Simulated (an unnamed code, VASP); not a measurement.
## Two plane-wave programs on FeS2

File POSCAR:

```
FeS2
1.0
    4.4308093748      0.0000000000      0.0000000000
    0.0000000000      5.4005596217      0.0000000000
    0.0000000000      0.0000000000      3.3792368391
Fe S
2 4
Direct
    0.5000000000      0.5000000000      0.5000000000
    0.0000000000      0.0000000000      0.0000000000
    0.2990463072      0.8778422783      0.5000000000
    0.7009536928      0.1221577217      0.5000000000
    0.2009536928      0.3778422783      0.0000000000
    0.7990463072      0.6221577217      0.0000000000
```

INCAR.step1

```
PREC = Accurate ; ENCUT = 660
ISMEAR = 0 ; SIGMA = 0.01
LREAL = False ; LASPH = True
NELM = 120 ; NBANDS = 29
GGA = PE ; ALGO = Normal
EDIFF = 1E-5 ; LWAVE = True
LCHARG = False ; GGA_COMPAT = False
```

Contents of INCAR.step2:

```
PREC = Accurate ; ENCUT = 660
EDIFF = 1E-6 ; ISMEAR = 0
SIGMA = 0.01 ; LREAL = False
LASPH = True ; NELM = 120
ALGO = Normal ; ISIF = 2
LWAVE = False ; LCHARG = True
METAGGA = R2SCAN ; LMIXTAU = True
LELF = True ; LVHAR = True
NBANDS = 29 ; ISTART = 1
GGA_COMPAT = False
```

The input KPOINTS:

```
regular mesh
0
Gamma
  6 6 8
```

Input for the unnamed code:

```yaml
crystal:
  lattice:
    - [4.4308093748, 0.0, 0.0]
    - [0.0, 5.4005596217, 0.0]
    - [0.0, 0.0, 3.3792368391]
  atoms:
    - { symbol: Fe, position: [0.5, 0.5, 0.5] }
    - { symbol: Fe, position: [0.0, 0.0, 0.0] }
    - { symbol: S, position: [0.2990463072, 0.8778422783, 0.5] }
    - { symbol: S, position: [0.7009536928, 0.1221577217, 0.5] }
    - { symbol: S, position: [0.2009536928, 0.3778422783, 0.0] }
    - { symbol: S, position: [0.7990463072, 0.6221577217, 0.0] }
kpoints:
  mp_grid: { grid: [6, 6, 8] }
  band_path:
    path:
      - [0.0, 0.0, 0.0]
      - [0.5, 0.0, 0.0]
      - [0.5, 0.5, 0.0]
      - [0.0, 0.5, 0.0]
      - [0.0, 0.0, 0.5]
      - [0.5, 0.0, 0.5]
      - [0.5, 0.5, 0.5]
      - [0.0, 0.5, 0.5]
      - [0.414062, 0.0, 0.0]
      - [0.0, 0.5, 0.35]
    npoints: 1
hamiltonian:
  xc: r2scan
scf:
  occupations: { method: fixed }
  n_extra_bands: 5
output:
  forces: true
  stress: true
  eigenvalues: true
```

Alike in both runs: task single point; functional r2SCAN; k mesh 6 × 6 × 8; no spin polarisation.

|  | VASP | unnamed code |
| --- | --- | --- |
| version | VASP 6.6.1 | unnamed code |
| potentials or method | VASP PAW PBE potentials, release 64 (Fe, S) | plane waves, PAW |
| plane-wave cutoff (eV) | 660 | 500 |
| occupations | gaussian, width 0.01 eV | fixed |
| valence electrons in the cell | 40 | 56 |

VASP gave:

| Quantity | Value |
| --- | --- |
| gap on the k mesh at the Fermi level (eV) | 1.41 |
| pressure (GPa) | 0.0 |
| traceless stress, the component that is largest in VASP (GPa) | -0.17 |
| rms of the force components (eV/Å) | 0.033 |

Problem. Which values does the unnamed code return?

Solution. gap on the k mesh at the Fermi level (eV): 1.44; pressure (GPa): 0.0; traceless stress, the component that is largest in VASP (GPa): 0.00; rms of the force components (eV/Å): 0.000.

VASP's potentials were made for PBE, not for r2SCAN. Atom by atom the forces differ by 0.033 eV/Å (rms over components). VASP's potentials hold 40 valence electrons a cell and the unnamed code's 56, so a difference there can come from the potentials and not from the codes.

Cost of the runs:

- unnamed code: 21 s of wall time on 2 threads of an Arm Neoverse V1, started by `dft run input.yaml --threads 2 --pin off --max-ram 3686MiB --backend cpu --events-out ev --progress --plain --runs-dir out`.

Each run was timed once on a shared host, so it is rough. A time includes anything else that the run computed. The unnamed code was a development build.
